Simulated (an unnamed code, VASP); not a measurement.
**TePt in VASP and in the unnamed code**

Contents of POSCAR:

```
TePt
1.0
    4.5734872905      0.0000000000      0.0000000000
   -2.2867436452      3.9607561775      0.0000000000
    0.0000000000      0.0000000000      5.4460000000
Te Pt
2 2
Direct
    0.3333333333      0.6666666667      0.2500000000
    0.6666666667      0.3333333333      0.7500000000
    0.0000000000      0.0000000000      0.0000000000
    0.0000000000      0.0000000000      0.5000000000
```

Contents of INCAR.step1:

```
PREC = Accurate
ENCUT = 520
ISMEAR = 0
SIGMA = 0.15
LREAL = F
LASPH = T
NELM = 60
NBANDS = 24
GGA = PE
ALGO = Normal
EDIFF = 1E-4
LWAVE = T
LCHARG = F
```

Contents of INCAR.step2:

```
PREC = Accurate
ENCUT = 520
EDIFF = 1E-6
ISMEAR = 0
SIGMA = 0.15
LREAL = F
LASPH = T
NELM = 60
ALGO = Normal
ISIF = 2
LWAVE = F
LCHARG = T
METAGGA = R2SCAN
LMIXTAU = T
LELF = T
LVHAR = T
NBANDS = 24
ISTART = 1
```

The input KPOINTS:

```
regular mesh
0
Gamma
  12 12 10
```

Input for the unnamed code:

```yaml
crystal:
  lattice:
    - [4.5734872905, 0.0, 0.0]
    - [-2.2867436452, 3.9607561775, 0.0]
    - [0.0, 0.0, 5.446]
  atoms:
    - { symbol: Te, position: [0.3333333333, 0.6666666667, 0.25] }
    - { symbol: Te, position: [0.6666666667, 0.3333333333, 0.75] }
    - { symbol: Pt, position: [0.0, 0.0, 0.0] }
    - { symbol: Pt, position: [0.0, 0.0, 0.5] }
basis:
  ecutwfc: 500
kpoints:
  mp_grid: { grid: [12, 12, 10] }
hamiltonian:
  xc: r2scan
scf:
  occupations: { method: gaussian, width: 0.15 }
output:
  forces: true
  stress: true
  eigenvalues: true
```

Change from the starting cell: strain +0.1125 x Voigt [1, 1, 0, 0, 0, 0], atoms carried along.

Alike in both runs: task single point; functional r2SCAN; k mesh 12 × 12 × 10; occupations gaussian, width 0.15 eV; no spin polarisation.

|  | VASP | unnamed code |
| --- | --- | --- |
| version | VASP 6.6.1 | unnamed code |
| potentials or method | VASP PAW PBE potentials, release 64 (Te, Pt) | scalar-relativistic, plane waves, PAW |
| plane-wave cutoff (eV) | 520 | 500 |
| valence electrons in the cell | 32 | 68 |

```csv
,VASP,unnamed code,unnamed code less VASP
gap on the k mesh at the Fermi level (eV),none,none,-
pressure (GPa),-10.3,-10.2,+0.04
"traceless stress, the component that is largest in VASP (GPa)",6.59,6.51,-0.076
```

VASP's potentials were made for PBE, not for r2SCAN. A gap of «none» marks a metal or a gap that the smearing closes. VASP's potentials hold 32 valence electrons a cell and the unnamed code's 68, so a difference there can come from the potentials and not from the codes.

Neither program's run includes spin-orbit coupling.

Time and hardware:

- unnamed code: 55 s of wall time on 1 thread of an Arm Neoverse V1, started by `dft run input.yaml --threads 1 --pin off --max-ram 2560MiB --backend cpu --events-out ev --progress --plain --runs-dir out`.

Each run was timed once on a shared host, so it is rough. A time includes anything else that the run computed. The unnamed code was a development build. These times show the scale of the cost.
